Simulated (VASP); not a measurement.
# CsRe (F-43m) in VASP: further runs

Runs on CsRe. Level: PBE. Tasks: single point.

Everything below comes from runs of VASP 6.6.1. Logs are shortened: lines on timing, memory, paths and dates and some standing lists are left out, and cuts for length are marked.

## (1) The cell of the first run

The structure is cubic, space group F-43m (No. 216). The conventional cell has a = 6.254 Å, b = 6.254 Å, c = 6.254 Å, α = 90.00°, β = 90.00°, γ = 90.00°. Cs (site symmetry -43m) has 4 Re at 2.71 Å within 3.6 Å. Re (site symmetry -43m) has 4 Cs at 2.71 Å within 3.6 Å.

The cell was generated, and may not be a known phase.

## (2) Single point, PBE

File INCAR:

```
SYSTEM = CsRe
  ALGO = Normal
  EDIFF = 1E-6
  ENCUT = 560
  GGA = PE
  GGA_COMPAT = .False.
  ISIF = 2
  ISMEAR = 0
  LASPH = .True.
  LCHARG = .True.
  LELF = .True.
  LREAL = .False.
  LVHAR = .True.
  LWAVE = .False.
  NBANDS = 19
  NELM = 120
  PREC = Accurate
  SIGMA = 0.1
```

File KPOINTS:

```
k-points
0
Gamma
  16 16 16
  0 0 0
```

File POSCAR:

```
CsRe
1.0
    0.0000000000      3.1270353525      3.1270353525
    3.1270353525      0.0000000000      3.1270353525
    3.1270353525      3.1270353525      0.0000000000
Cs Re
1 1
Direct
    0.2500000000      0.2500000000      0.2500000000
    0.5000000000      0.5000000000      0.5000000000
```

Potentials or basis: VASP PAW PBE potentials, release 64 (Cs_sv, Re_sv_GW).

The run is started by

```sh
cat potpaw_PBE.64/Cs_sv/POTCAR potpaw_PBE.64/Re_sv_GW/POTCAR > POTCAR
mpirun -np 1 vasp_std > vasp.out
```

OUTCAR:

```text
SYSTEM = CsRe
   EDIFF = 1E-6
   ENCUT = 560
   GGA = PE
   ISIF = 2
   ISMEAR = 0
   LASPH = .True.
   LREAL = .False.
   NELM = 120
   PREC = Accurate

 ion  position               nearest neighbor table
   1  0.250  0.250  0.250-   2 2.71   2 2.71   2 2.71   2 2.71
   2  0.500  0.500  0.500-   1 2.71   1 2.71   1 2.71   1 2.71

  LATTYP: Found a face centered cubic cell.
 ALAT       =     6.2540707050

  Lattice vectors:

 A1 = (   0.0000000000,   3.1270353525,   3.1270353525)
 A2 = (   3.1270353525,   0.0000000000,   3.1270353525)
 A3 = (   3.1270353525,   3.1270353525,   0.0000000000)

Analysis of symmetry for initial positions (statically):
=====================================================================
 Subroutine PRICEL returns:
 Original cell was already a primitive cell.

 Routine SETGRP: Setting up the symmetry group for a
 face centered cubic supercell.

 Subroutine GETGRP returns: Found 24 space group operations
 (whereof 24 operations were pure point group operations)
 out of a pool of 48 trial point group operations.

The static configuration has the point symmetry T_d .

Analysis of symmetry for dynamics (positions and initial velocities):
=====================================================================
 Subroutine PRICEL returns:
 Original cell was already a primitive cell.

 Routine SETGRP: Setting up the symmetry group for a
 face centered cubic supercell.

 Subroutine GETGRP returns: Found 24 space group operations
 (whereof 24 operations were pure point group operations)
 out of a pool of 48 trial point group operations.

The dynamic configuration has the point symmetry T_d .

 Subroutine INISYM returns: Found 24 space group operations
 (whereof 24 operations are pure point group operations),
 and found     1 'primitive' translations

----------------------------------------------------------------------------------------

                                     Primitive cell

  volume of cell :      61.1545

  direct lattice vectors                    reciprocal lattice vectors
     0.000000000  3.127035353  3.127035353    -0.159895858  0.159895858  0.159895858
     3.127035353  0.000000000  3.127035353     0.159895858 -0.159895858  0.159895858
     3.127035353  3.127035353  0.000000000     0.159895858  0.159895858 -0.159895858

  length of vectors
     4.422295806  4.422295806  4.422295806     0.276947750  0.276947750  0.276947750

  position of ions in fractional coordinates (direct lattice)
     0.250000000  0.250000000  0.250000000
     0.500000000  0.500000000  0.500000000

  ion indices of the primitive-cell ions
   primitive index   ion index
                 1           1
                 2           2

----------------------------------------------------------------------------------------

 KPOINTS: k-points

Automatic generation of k-mesh.
 Grid dimensions read from file:
 generate k-points for:   16   16   16

 Generating k-lattice:

  Cartesian coordinates                     Fractional coordinates (reciprocal lattice)
    -0.009993491  0.009993491  0.009993491     0.062500000  0.000000000  0.000000000
     0.009993491 -0.009993491  0.009993491     0.000000000  0.062500000  0.000000000
     0.009993491  0.009993491 -0.009993491     0.000000000  0.000000000  0.062500000

  Length of vectors
     0.017309234  0.017309234  0.017309234

  Shift w.r.t. Gamma in fractional coordinates (k-lattice)
     0.000000000  0.000000000  0.000000000

 Subroutine IBZKPT returns following result:
 ===========================================

 Found    145 irreducible k-points:

 Following reciprocal coordinates:
            Coordinates               Weight
  0.000000  0.000000  0.000000      1.000000
  0.062500  0.000000  0.000000      8.000000
  0.125000  0.000000  0.000000      8.000000
  0.187500  0.000000  0.000000      8.000000
  0.250000  0.000000  0.000000      8.000000
  0.312500  0.000000  0.000000      8.000000
[... 16 lines left out ...]
 -0.125000  0.062500  0.000000     24.000000
 -0.062500  0.062500  0.000000     12.000000
 [... further k-points ...]
   k-points           NKPTS =    145   k-points in BZ     NKDIM =    145   number of bands    NBANDS=     19
   number of dos      NEDOS =    301   number of ions     NIONS =      2
   total plane-waves  NPLWV =  46656
   dimension x,y,z NGX =    36 NGY =   36 NGZ =   36
   dimension x,y,z NGXF=    72 NGYF=   72 NGZF=   72
   ions per type =               1   1
   NGX,Y,Z   is equivalent  to a cutoff of  13.53, 13.53, 13.53 a.u.
   NGXF,Y,Z  is equivalent  to a cutoff of  27.07, 27.07, 27.07 a.u.
 SYSTEM =  CsRe
   PREC   = accura    normal or accurate (medium, high low for compatibility)
   ISTART =      0    job   : 0-new  1-cont  2-samecut
   ICHARG =      2    charge: 1-file 2-atom 10-const
   ISPIN  =      1    spin polarized calculation?
   LNONCOLLINEAR =      F non collinear calculations
   LSORBIT =      F    spin-orbit coupling
   LASPH  =      T    aspherical Exc in radial PAW
   ENCUT  =  560.0 eV  41.16 Ry    6.42 a.u.   8.53  8.53  8.53*2*pi/ulx,y,z
   NELM   =    120;   NELMIN=  2; NELMDL= -5     # of ELM steps
   EDIFF  = 0.1E-05   stopping-criterion for ELM
   LREAL  =      F    real-space projection
   EDIFFG = 0.1E-04   stopping-criterion for IOM
   NSW    =      0    number of steps for IOM
   IBRION =     -1    ionic relax: 0-MD 1-quasi-New 2-CG
   NFREE  =      0    steps in history (QN), initial steepest desc. (CG)
   ISIF   =      2    stress and relaxation
   ISYM   =      2    0-nonsym 1-usesym 2-fastsym
   POTIM  = 0.5000    time-step for ionic-motion
   TEBEG  =    0.0;   TEEND  =   0.0 temperature during run
   PSTRESS=    0.0 pullay stress
   NELECT =      24.0000    total number of electrons
   NUPDOWN=      -1.0000    fix difference up-down
   EMIN   =  10.00;   EMAX   =-10.00  energy-range for DOS
   EFERMI =   0.00;   METHOD = LEGACY
   ISMEAR =     0;   SIGMA  =   0.10  broadening in eV -4-tet -1-fermi 0-gaus
   EFERMI_NEDOS =   21; number of points for ismear=-14 and -15
   IALGO  =     38    algorithm
   IMIX   =      4    mixing-type and parameters
     AMIX     =   0.40;   BMIX     =  1.00
     AMIX_MAG =   1.60;   BMIX_MAG =  1.00
  volume/ion in A,a.u.               =      30.58       206.35
  Fermi-wavevector in a.u.,A,eV,Ry     =   1.198586  2.264999 19.546237  1.436608
  Thomas-Fermi vector in A             =   2.334471
   LORBIT       =      0    0 simple, 1 ext, 2 COOP (PROOUT), +10 PAW based schemes
   GGA     = PE    functional components
   LHFCALC =     F    Hartree Fock is set to
   AEXX    =    0.0000 exact exchange contribution
   IVDW    =     0    specifies the selected vdW correction
   LEPSILON=     F    determine dielectric tensor
   LRPA    =     F    only Hartree local field effects (RPA)
 non-spin polarized calculation
 Gauss-broadening in eV      SIGMA  =   0.10
  energy-cutoff  :      560.00
  volume of cell :       61.15
 maximum number of plane-waves:      1862
 NGX is ok and might be reduce to    36

 number of electron      24.0000001 magnetization

 Free energy of the ion-electron system (eV)
  ---------------------------------------------------
  ext. energy  EPLUGINS =         0.00000000
  ---------------------------------------------------
  free energy    TOTEN  =        -6.42349379 eV

  energy without entropy =       -6.38518324  energy(sigma->0) =       -6.40433852

 E-fermi :   4.4297     XC(G=0):  -9.8600

 val. band max:        4.4288208956   @ k =   0.3750   0.2500   0.0625
 cond. band min:       4.4307523248   @ k =  -0.3125   0.3125   0.0625
 fundamental gap:      0.0019314291
 Fermi energy:         4.4297375297

 k-point     1 :       0.0000    0.0000    0.0000
  band No.  band energies     occupation
      1     -74.8082      2.00000
      2     -36.7793      2.00000
      3     -36.7793      2.00000
      4     -36.7793      2.00000
      5     -18.2982      2.00000
      6      -5.2984      2.00000
[... 11 lines left out ...]
     18      12.2102      0.00000
     19      13.2681      0.00000

 k-point     2 :       0.0625    0.0000    0.0000
  band No.  band energies     occupation
      1     -74.8083      2.00000
      2     -36.7798      2.00000
      3     -36.7794      2.00000
      4     -36.7794      2.00000
      5     -18.2923      2.00000
      6      -5.3305      2.00000
[... 11 lines left out ...]
     18      12.4315      0.00000
     19      13.1227      0.00000

 k-point     3 :       0.1250    0.0000    0.0000
  band No.  band energies     occupation
      1     -74.8084      2.00000
      2     -36.7809      2.00000
      3     -36.7797      2.00000
      4     -36.7797      2.00000
      5     -18.2755      2.00000
      6      -5.4184      2.00000
[... 11 lines left out ...]
     18      12.8192      0.00000
     19      12.8596      0.00000

 k-point     4 :       0.1875    0.0000    0.0000
  band No.  band energies     occupation
      1     -74.8084      2.00000
      2     -36.7823      2.00000
      3     -36.7799      2.00000
      4     -36.7799      2.00000
      5     -18.2502      2.00000
      6      -5.5411      2.00000
[... 11 lines left out ...]
     18      12.6409      0.00000
     19      12.7363      0.00000

 k-point     5 :       0.2500    0.0000    0.0000
  band No.  band energies     occupation
      1     -74.8083      2.00000
      2     -36.7841      2.00000
      3     -36.7800      2.00000
      4     -36.7800      2.00000
      5     -18.2203      2.00000
      6      -5.6739      2.00000
[... 11 lines left out ...]
     18      12.5220      0.00000
     19      12.6403      0.00000
[... 334 lines left out ...]
      2     -36.7849      2.00000
      3     -36.7804      2.00000
      4     -36.7802      2.00000
      5     -18.2063      2.00000
      6      -5.7193      2.00000
[... 11 lines left out ...]
     18      12.4117      0.00000
     19      12.4944      0.00000

 k-point    22 :      -0.1875    0.0625    0.0000
  band No.  band energies     occupation
      1     -74.8083      2.00000
      2     -36.7830      2.00000
      3     -36.7801      2.00000
      4     -36.7799      2.00000
      5     -18.2363      2.00000
      6      -5.5955      2.00000
[... 11 lines left out ...]
     18      12.4696      0.00000
     19      12.5564      0.00000

 k-point    23 :      -0.1250    0.0625    0.0000
  band No.  band energies     occupation
      1     -74.8083      2.00000
      2     -36.7815      2.00000
      3     -36.7798      2.00000
      4     -36.7798      2.00000
      5     -18.2631      2.00000
      6      -5.4746      2.00000
[... 11 lines left out ...]
     18      12.6362      0.00000
     19      12.6685      0.00000

 k-point    24 :      -0.0625    0.0625    0.0000
  band No.  band energies     occupation
      1     -74.8084      2.00000
      2     -36.7804      2.00000
      3     -36.7797      2.00000
      4     -36.7796      2.00000
      5     -18.2828      2.00000
      6      -5.3792      2.00000
[... 11 lines left out ...]
     18      12.6636      0.00000
     19      12.8818      0.00000

 [... further k-points ...]
[... 5 lines left out ...]
  --------------------------------------------------------------------------------------
  -------------------------------------------------------------------------------------
  Total        0.6886363      0.6886363      0.6886363     -0.0000000     -0.0000000      0.0000000
  in kB       18.0414781     18.0414781     18.0414781     -0.0000000     -0.0000000      0.0000000
  external PRESSURE =      18.0414781 kB  Pullay stress =       0.0000000 kB

 VOLUME and BASIS-vectors are now :
 -----------------------------------------------------------------------------
  energy-cutoff  :      560.00
  volume of cell :       61.15
      direct lattice vectors                 reciprocal lattice vectors
     0.000000000  3.127035353  3.127035353    -0.159895858  0.159895858  0.159895858
     3.127035353  0.000000000  3.127035353     0.159895858 -0.159895858  0.159895858
     3.127035353  3.127035353  0.000000000     0.159895858  0.159895858 -0.159895858

 POSITION                                       TOTAL-FORCE (eV/Angst)
 -----------------------------------------------------------------------------------
      1.56352      1.56352      1.56352        -0.000000     -0.000000     -0.000000
      3.12704      3.12704      3.12704         0.000000      0.000000      0.000000
 -----------------------------------------------------------------------------------
    total drift:                               -0.000000     -0.000000     -0.000000

  FREE ENERGIE OF THE ION-ELECTRON SYSTEM (eV)
  ---------------------------------------------------
  free  energy   TOTEN  =        -6.4234937901 eV

  energy  without entropy=       -6.3851832428  energy(sigma->0) =       -6.40433852
```

Run time: 2.2 min. Hardware: 1 thread of Intel Xeon Platinum 8259CL at 2.50GHz (Skylake/Cascade Lake), shared host; peak memory 0.35 GiB.

What came out:

* Free energy: -6.4235 eV
* Pressure: 1.8 GPa
* Band gap on the k mesh: zero (bands 12 and 13 overlap by 1.31 eV)

Caveat: spin-orbit coupling is left out, which moves the levels of the heavy elements.

## (3) Single point, PBE

This run uses another cell than the first one, of 40.08 Å³/atom.

File INCAR:

```
  PREC = Accurate
  ENCUT = 600
  EDIFF = 1E-6
  ISMEAR = 0
  SIGMA = 0.1
  LREAL = False
  LASPH = True
  NELM = 120
  ALGO = Normal
  ISIF = 2
  LWAVE = False
  LCHARG = True
  GGA = PE
  LELF = True
  LVHAR = True
  NBANDS = 15
  GGA_COMPAT = False
```

File KPOINTS:

```
regular mesh
0
Gamma
  4 4 4
```

File POSCAR:

```
CsRe
1.0
    0.0000000000      3.4223023900      3.4223023900
    3.4223023900      0.0000000000      3.4223023900
    3.4223023900      3.4223023900      0.0000000000
Cs Re
1 1
Direct
    0.2500000000      0.2500000000      0.2500000000
    0.5000000000      0.5000000000      0.5000000000
```

Potentials or basis: VASP PAW PBE potentials, release 64 (Cs_sv, Re).

The run is started by

```sh
cat potpaw_PBE.64/Cs_sv/POTCAR potpaw_PBE.64/Re/POTCAR > POTCAR
mpirun -np 1 vasp_std > vasp.out
```

OUTCAR:

```text
PREC = Accurate
   ENCUT = 600
   EDIFF = 1E-6
   ISMEAR = 0
   LREAL = False
   LASPH = True
   NELM = 120
   ISIF = 2
   GGA = PE

 ion  position               nearest neighbor table
   1  0.250  0.250  0.250-   2 2.96   2 2.96   2 2.96   2 2.96
   2  0.500  0.500  0.500-   1 2.96   1 2.96   1 2.96   1 2.96

  LATTYP: Found a face centered cubic cell.
 ALAT       =     6.8446047800

  Lattice vectors:

 A1 = (   0.0000000000,   3.4223023900,   3.4223023900)
 A2 = (   3.4223023900,   0.0000000000,   3.4223023900)
 A3 = (   3.4223023900,   3.4223023900,   0.0000000000)

Analysis of symmetry for initial positions (statically):
=====================================================================
 Subroutine PRICEL returns:
 Original cell was already a primitive cell.

 Routine SETGRP: Setting up the symmetry group for a
 face centered cubic supercell.

 Subroutine GETGRP returns: Found 24 space group operations
 (whereof 24 operations were pure point group operations)
 out of a pool of 48 trial point group operations.

The static configuration has the point symmetry T_d .

Analysis of symmetry for dynamics (positions and initial velocities):
[... 157 lines left out ...]
      6       0.6713      2.00000
      7       0.6713      2.00000
      8       1.7682      0.00000
      9       1.7682      0.00000
     10       1.7682      0.00000
     11       4.7068      0.00000
     12       4.7068      0.00000
     13       4.7068      0.00000
     14       8.1402      0.00000
[... 113 lines left out ...]
      2      -7.8940      2.00000
      3      -7.7042      2.00000
      4      -7.5502      2.00000
      5       0.2286      2.00000
      6       0.3682      2.00000
      7       0.8758      2.00000
      8       1.2159      1.66159
      9       1.5701      0.00005
     10       1.8503      0.00000
     11       4.3059      0.00000
     12       4.7335      0.00000
     13       6.1922      0.00000
     14       7.5761      0.00000
     15       8.8123      0.00000

------------------------ aborting loop because EDIFF is reached ----------------------------------------

  FORCE on cell =-STRESS in cart. coord.  units (eV):
  Direction    XX          YY          ZZ          XY          YZ          ZX
  --------------------------------------------------------------------------------------
  -------------------------------------------------------------------------------------
  Total       -0.1904117     -0.1904117     -0.1904117      0.0000000     -0.0000000      0.0000000
  in kB       -3.8055648     -3.8055648     -3.8055648      0.0000000     -0.0000000      0.0000000
  external PRESSURE =      -3.8055648 kB  Pullay stress =       0.0000000 kB

 VOLUME and BASIS-vectors are now :
 -----------------------------------------------------------------------------
  energy-cutoff  :      600.00
  volume of cell :       80.17
      direct lattice vectors                 reciprocal lattice vectors
     0.000000000  3.422302390  3.422302390    -0.146100474  0.146100474  0.146100474
     3.422302390  0.000000000  3.422302390     0.146100474 -0.146100474  0.146100474
     3.422302390  3.422302390  0.000000000     0.146100474  0.146100474 -0.146100474

 POSITION                                       TOTAL-FORCE (eV/Angst)
 -----------------------------------------------------------------------------------
      1.71115      1.71115      1.71115         0.000000      0.000000      0.000000
      3.42230      3.42230      3.42230        -0.000000     -0.000000     -0.000000
 -----------------------------------------------------------------------------------
    total drift:                               -0.000000     -0.000000     -0.000000

  FREE ENERGIE OF THE ION-ELECTRON SYSTEM (eV)
  ---------------------------------------------------
  free  energy   TOTEN  =        -4.8029450926 eV

  energy  without entropy=       -4.7571433854  energy(sigma->0) =       -4.78004424
```

OSZICAR:

```text
N       E                     dE             d eps       ncg     rms          rms(c)
DAV:   1     0.785870388504E+02    0.78587E+02   -0.71672E+03   360   0.106E+03
DAV:   2    -0.107970761404E+00   -0.78695E+02   -0.72431E+02   418   0.194E+02
DAV:   3    -0.492775860324E+01   -0.48198E+01   -0.46962E+01   381   0.590E+01
DAV:   4    -0.496924533436E+01   -0.41487E-01   -0.41460E-01   278   0.457E+00
DAV:   5    -0.497070628922E+01   -0.14610E-02   -0.14602E-02   418   0.877E-01    0.682E+00
DAV:   6    -0.483848345747E+01    0.13222E+00   -0.19260E-01   389   0.749E+00    0.272E+00
DAV:   7    -0.481019311114E+01    0.28290E-01   -0.84392E-02   409   0.373E+00    0.170E+00
DAV:   8    -0.480231523861E+01    0.78779E-02   -0.27463E-02   405   0.303E+00    0.215E-01
DAV:   9    -0.480279668214E+01   -0.48144E-03   -0.34899E-03   351   0.339E-01    0.620E-02
DAV:  10    -0.480286011232E+01   -0.63430E-04   -0.70959E-05   379   0.618E-02    0.395E-02
DAV:  11    -0.480294228667E+01   -0.82174E-04   -0.14109E-04   320   0.869E-02    0.461E-03
DAV:  12    -0.480294414132E+01   -0.18547E-05   -0.26701E-06   320   0.144E-02    0.351E-03
DAV:  13    -0.480294509264E+01   -0.95132E-06   -0.69832E-07   261   0.141E-02
   1 F= -.48029451E+01 E0= -.47800442E+01  d E =-.458017E-01
```

It took 22 s on 1 thread of Intel Xeon 8481C, shared host; peak memory 0.23 GiB.

What came out:

```yaml
Free_energy: -4.8029 eV
Pressure: -0.4 GPa
Band_gap_on_the_k_mesh: zero (bands 8 and 9 overlap by 0.61 eV)
```

Levels at points of the mesh, in eV from the Fermi level:
| k point | band 4 | band 5 | band 6 | band 7 | band 8 | band 9 | band 10 | band 11 | band 12 | band 13 |
| --- | --- | --- | --- | --- | --- | --- | --- | --- | --- | --- |
| (0.00, 0.00, 0.00) | -8.81 | -2.29 | -0.61 | -0.61 | 0.48 | 0.48 | 0.48 | 3.42 | 3.42 | 3.42 |
| (0.50, 0.00, 0.00) | -8.81 | -0.66 | -0.49 | -0.49 | -0.49 | 0.04 | 0.04 | 2.82 | 4.22 | 4.22 |
| (0.50, 0.50, 0.00) | -8.83 | -1.04 | -0.98 | -0.17 | -0.17 | -0.13 | 0.90 | 2.00 | 5.03 | 5.87 |

Caveat: the k points lie up to 0.40 Å⁻¹ apart, too coarse for converged energies and pressures of a metal; spin-orbit coupling is left out, which moves the levels of the heavy elements.

(Continued in part 2 of 2.)

The gap in the log of VASP goes by the Fermi energy; the results here count the filled bands.